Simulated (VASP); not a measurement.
Here is a VASP 6.6.1 calculation.

INCAR

```
ALGO = Normal ; EDIFF = 1E-6
ENCUT = 600 ; GGA = PE
GGA_COMPAT = F ; ISIF = 2
ISMEAR = 1 ; LASPH = T
LCHARG = T ; LELF = T
LREAL = F ; LVHAR = T
LWAVE = F ; NBANDS = 28
NELM = 120 ; PREC = Accurate
SIGMA = 0.1
```

The input KPOINTS:

```
k-points
0
Gamma
  6 6 4
```

File POSCAR:

```
Na4NO
1.0
    4.0146640000      0.0000000000      0.0000000000
    0.0000000000      4.0146640000      0.0000000000
    0.0000000000      0.0000000000      5.8748600000
Na N O
4 1 1
Direct
    0.0000000000      0.5000000000      0.2619240000
    0.0000000000      0.5000000000      0.7380760000
    0.5000000000      0.0000000000      0.2619240000
    0.5000000000      0.0000000000      0.7380760000
    0.0000000000      0.0000000000      0.0000000000
    0.5000000000      0.5000000000      0.5000000000
```

Potentials or basis: VASP PAW PBE potentials, release 64 (Na_pv, N, O).

Command:

```console
$ cat potpaw_PBE.64/Na_pv/POTCAR potpaw_PBE.64/N/POTCAR potpaw_PBE.64/O/POTCAR > POTCAR
$ mpirun -np 1 vasp_std > vasp.out
```

Task: Estimate the band gap on the k mesh.

Result: Zero (an odd number of electrons rules out a gap without spin polarisation).

Task: Estimate the largest force.

Result: 0.057 eV/Å.

Task: Predict the pressure.

Result: -0.4 GPa.

Forces in eV/Å, atoms in the order of the input:
```
Na   0.000  0.000 -0.057
Na   0.000  0.000  0.057
Na   0.000  0.000 -0.057
Na   0.000  0.000  0.057
N    0.000  0.000  0.000
O    0.000  0.000  0.000
```

Timing: the PBE single point behind this (6 atoms in its input) took 63 s of wall time on one MPI rank of Intel Xeon 8481C. The host was shared with other jobs, which can slow a run.
